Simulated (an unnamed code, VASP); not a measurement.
## Two plane-wave programs on BeH2

File INCAR:

```
SYSTEM = BeH2
PREC = Accurate
ENCUT = 600
EDIFF = 1E-6
ISMEAR = 0
SIGMA = 0.02
LREAL = .FALSE.
LASPH = .TRUE.
NELM = 100
ALGO = Normal
ISIF = 3
LWAVE = .FALSE.
LCHARG = .FALSE.
GGA = PE
IBRION = 2
NSW = 100
EDIFFG = -0.01
```

KPOINTS

```
regular mesh
0
G
  6 6 6
  0 0 0
```

POSCAR

```
BeH2
1.0
    5.1716197956      0.0000000000      0.0000000000
    0.0000000000      5.1716197956      0.0000000000
    0.0000000000      0.0000000000      4.0538779861
Be H
4 8
Direct
    0.3556842769      0.0019518205      0.7889907077
    0.6443157231      0.9980481795      0.2889907077
    0.9980481795      0.3556842769      0.0389907077
    0.0019518205      0.6443157231      0.5389907077
    0.5171034161      0.1280819688      0.5531929211
    0.4828965839      0.8719180312      0.0531929211
    0.2039422961      0.2149735771      0.8939757213
    0.2149735771      0.7960577039      0.6439757213
    0.7850264229      0.2039422961      0.1439757213
    0.7960577039      0.7850264229      0.3939757213
    0.8719180312      0.5171034161      0.8031929211
    0.1280819688      0.4828965839      0.3031929211
```

Input for the unnamed code:

```yaml
crystal:
  lattice:
    - [5.1716197956, 0.0, 0.0]
    - [0.0, 5.1716197956, 0.0]
    - [0.0, 0.0, 4.0538779861]
  atoms:
    - { symbol: Be, position: [0.3556842769, 0.0019518205, 0.7889907077] }
    - { symbol: Be, position: [0.6443157231, 0.9980481795, 0.2889907077] }
    - { symbol: Be, position: [0.9980481795, 0.3556842769, 0.0389907077] }
    - { symbol: Be, position: [0.0019518205, 0.6443157231, 0.5389907077] }
    - { symbol: H, position: [0.5171034161, 0.1280819688, 0.5531929211] }
    - { symbol: H, position: [0.4828965839, 0.8719180312, 0.0531929211] }
    - { symbol: H, position: [0.2039422961, 0.2149735771, 0.8939757213] }
    - { symbol: H, position: [0.2149735771, 0.7960577039, 0.6439757213] }
    - { symbol: H, position: [0.7850264229, 0.2039422961, 0.1439757213] }
    - { symbol: H, position: [0.7960577039, 0.7850264229, 0.3939757213] }
    - { symbol: H, position: [0.8719180312, 0.5171034161, 0.8031929211] }
    - { symbol: H, position: [0.1280819688, 0.4828965839, 0.3031929211] }
basis:
  ecutwfc: 420
kpoints:
  mp_grid: { grid: [6, 6, 6] }
hamiltonian:
  xc: pbe
scf:
  occupations: { method: gaussian, width: 0.02 }
output:
  forces: true
  stress: true
  eigenvalues: true
  write_density: true
  write_potential: true
  elf: true
  volumetric_format: npy
relax:
  adjacent_minimum: "off"
  f_tol: 0.01
  max_steps: 80
  cell: { stress_tol: 0.05 }
```

Alike in both runs: task relaxation of cell and atoms; functional PBE; k mesh 6 × 6 × 6; occupations gaussian, width 0.02 eV; no spin polarisation.

```csv
,VASP,unnamed code
version,VASP 6.6.1,unnamed code
potentials or method,"VASP PAW PBE potentials, release 64 (Be, H), cutoff 600 eV","scalar-relativistic, plane waves, PAW"
valence electrons in the cell,16,16
```

The unnamed code gave:

| Item | Value |
| --- | --- |
| gap on the k mesh at the Fermi level, each at its own relaxed structure (eV) | 5.96 |
| relaxed volume (Å³/atom) | 9.04 |
| relaxed cell length with the largest relative difference (Å) | 5.172 |

Problem. Which values does VASP return?

Solution. gap on the k mesh at the Fermi level, each at its own relaxed structure (eV): 5.95; relaxed volume (Å³/atom): 9.04; relaxed cell length with the largest relative difference (Å): 5.173.

Cost of the runs:

|  | unnamed code | VASP |
| --- | --- | --- |
| wall time | 12 s | not given |
| run on | 1 thread | 1 core |
| processor | Intel Xeon Platinum 8488C (Sapphire Rapids) | AMD EPYC 7R13 |
| launch command | `dft run input.yaml --threads 1 --pin off --max-ram 2560MiB --backend cpu --events-out ev --progress --plain --runs-dir out` | `mpirun -np 1 vasp_std > vasp.out` |

Each run was timed once on a host shared with other jobs, which can slow it. The unnamed code's time covers its whole relaxation, of 2 steps. The unnamed code was a development build. These times show the scale of the cost.
